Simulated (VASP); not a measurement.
Here is a VASP 6.6.1 calculation.

File INCAR:

```
PREC     = Accurate       # precision mode
ENCUT    = 500            # plane-wave cutoff, eV
EDIFF    = 1E-7           # SCF threshold, eV
ISMEAR   = 0              # smearing method
SIGMA    = 0.1            # smearing width, eV
LREAL    = False          # projectors in reciprocal space
LASPH    = True           # aspherical terms in the spheres
NELM     = 200            # most SCF steps
ALGO     = Normal         # electronic algorithm
ISIF     = 3              # what is computed and relaxed
LWAVE    = False          # write WAVECAR
LCHARG   = False          # write CHGCAR
ISPIN    = 2              # spin polarisation
MAGMOM   = 1 0 0          # initial moments
LORBIT   = 11             # projections on sites
LMAXMIX  = 4              # l up to which the mixer works
GGA      = PE             # functional
IBRION   = 2              # ionic algorithm
NSW      = 90             # ionic steps
EDIFFG   = -0.04          # ionic threshold
GGA_COMPAT= False        
NELMIN   = 4
```

Contents of KPOINTS:

```
Automatic mesh
0
Gamma
  6 6 2
```

Contents of POSCAR:

```
TaSBr
1.0
    3.2180952000      0.0000000000      0.0000000000
    0.0000000000      3.2180952000      0.0000000000
    0.0000000000      0.0000000000      8.4733181000
Ta S Br
1 1 1
Direct
    0.0000000000      0.0000000000      0.5000000000
    0.5000000000      0.5000000000      0.5000000000
    0.5000000000      0.5000000000      0.0000000000
```

Potentials or basis: VASP PAW PBE potentials, release 64 (Ta_sv_GW, S, Br).

Run with:

```bash
$ cat potpaw_PBE.64/Ta_sv_GW/POTCAR potpaw_PBE.64/S/POTCAR potpaw_PBE.64/Br/POTCAR > POTCAR
$ mpirun -np 1 vasp_std > vasp.out
```

Problem. Predict the site moments.

Solution. Ta +1.09; S -0.03; Br +0.10 μB.

Problem. Estimate the relaxed cell.

Solution. a = 3.394 Å, b = 3.394 Å, c = 7.027 Å, α = 90.00°, β = 90.00°, γ = 90.00°.

Problem. Predict the net moment.

Solution. 1.50 μB per cell.

Problem. What does it give for the space group after relaxing (to 0.1 Å)?

Solution. P4/mmm (No. 123).

Stress tensor (GPa, compression positive):
```
 0.19  0.00  0.00
 0.00  0.19  0.00
 0.00  0.00 -0.17
```

Caveat: the k points lie up to 0.45 Å⁻¹ apart in the final cell; a cell axis changed by over 15 % at a fixed basis, so the end point is rough; this functional lacks dispersion, which binds layers or chains, so the pressure and a relaxed spacing across them are unreliable.

The PBE cell relaxation behind this (3 atoms in its input) took 4 min (wall time) on one MPI rank of Intel Xeon 6975P-C (Granite Rapids). The host was shared with other jobs, which can slow a run.
